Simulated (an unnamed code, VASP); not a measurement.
One calculation of C, two programs

INCAR

```
PREC     = Accurate       # precision mode
ENCUT    = 1300           # plane-wave cutoff, eV
EDIFF    = 1E-6           # SCF threshold, eV
ISMEAR   = 0              # smearing method
SIGMA    = 0.05           # smearing width, eV
LREAL    = F              # projectors in reciprocal space
LASPH    = T              # aspherical terms in the spheres
NELM     = 120            # most SCF steps
ALGO     = Normal         # electronic algorithm
ISIF     = 2              # what is computed and relaxed
LWAVE    = F              # write WAVECAR
LCHARG   = F              # write CHGCAR
NBANDS   = 26             # bands
GGA_COMPAT= F
```

File KPOINTS:

```
Automatic mesh
0
Gamma
  8 8 8
```

POSCAR

```
C
1.0
   -2.3742423240      2.3742423240      2.3742423240
    2.3742423240     -2.3742423240      2.3742423240
    2.3742423240      2.3742423240     -2.3742423240
C
8
Direct
    0.3254710859      0.0000000000      0.0000000000
    0.6745289141      0.6745289141      0.6745289141
    0.0000000000      0.3254710859      0.0000000000
    0.0000000000      0.0000000000      0.3254710859
    0.0000000000      0.6745289141      0.0000000000
    0.3254710859      0.3254710859      0.3254710859
    0.6745289141      0.0000000000      0.0000000000
    0.0000000000      0.0000000000      0.6745289141
```

Input for the unnamed code:

```yaml
crystal:
  lattice:
    - [-2.374242324, 2.374242324, 2.374242324]
    - [2.374242324, -2.374242324, 2.374242324]
    - [2.374242324, 2.374242324, -2.374242324]
  atoms:
    - { symbol: C, position: [0.3254710859, 0.0, 0.0] }
    - { symbol: C, position: [0.6745289141, 0.6745289141, 0.6745289141] }
    - { symbol: C, position: [0.0, 0.3254710859, 0.0] }
    - { symbol: C, position: [0.0, 0.0, 0.3254710859] }
    - { symbol: C, position: [0.0, 0.6745289141, 0.0] }
    - { symbol: C, position: [0.3254710859, 0.3254710859, 0.3254710859] }
    - { symbol: C, position: [0.6745289141, 0.0, 0.0] }
    - { symbol: C, position: [0.0, 0.0, 0.6745289141] }
basis:
  ecutwfc: 420
kpoints:
  mp_grid: { grid: [8, 8, 8] }
hamiltonian:
  xc: lda
scf:
  occupations: { method: gaussian, width: 0.05 }
output:
  forces: true
  stress: true
  eigenvalues: true
```

Change from the starting cell: strain -0.015 along x and y, -0.015 along z, atoms carried along.

Alike in both runs: task single point; functional LDA; k mesh 8 × 8 × 8; occupations gaussian, width 0.05 eV; no spin polarisation.

|  | VASP | unnamed code |
| --- | --- | --- |
| version | VASP 6.6.1 | unnamed code |
| potentials or method | VASP PAW LDA potentials, release 64 (C_h) | scalar-relativistic, plane waves, PAW |
| plane-wave cutoff (eV) | 1300 | 420 |
| valence electrons in the cell | 32 | 32 |

```csv
,VASP,unnamed code,unnamed code less VASP
gap on the k mesh at the Fermi level (eV),3.12,3.13,+0.006
least direct gap on the mesh (eV),3.84,3.86,+0.019
pressure (GPa),17.6,16.8,-0.74
rms of the force components (eV/Å),0.162,0.137,-0.0254
```

LDA's correlation is that of Perdew and Zunger in VASP and of Perdew and Wang (1992) in the unnamed code. Atom by atom the forces differ by 0.025 eV/Å (rms over components).

How long it took:

|  | unnamed code | VASP |
| --- | --- | --- |
| wall time | 0.43 s | not given |
| run on | 2 threads | 1 core |
| processor | AMD EPYC 9R45 (Zen 5) | Intel Xeon Platinum 8488C (Sapphire Rapids) |
| launch command | `dft run input.yaml --threads 2 --pin off --max-ram 5120MiB --backend cpu --events-out ev --progress --plain --runs-dir out` | `mpirun -np 1 vasp_std > vasp.out` |

Each run was timed once on a shared host, so it is rough. A run may also have computed things that aren't shown. The unnamed code was a development build.
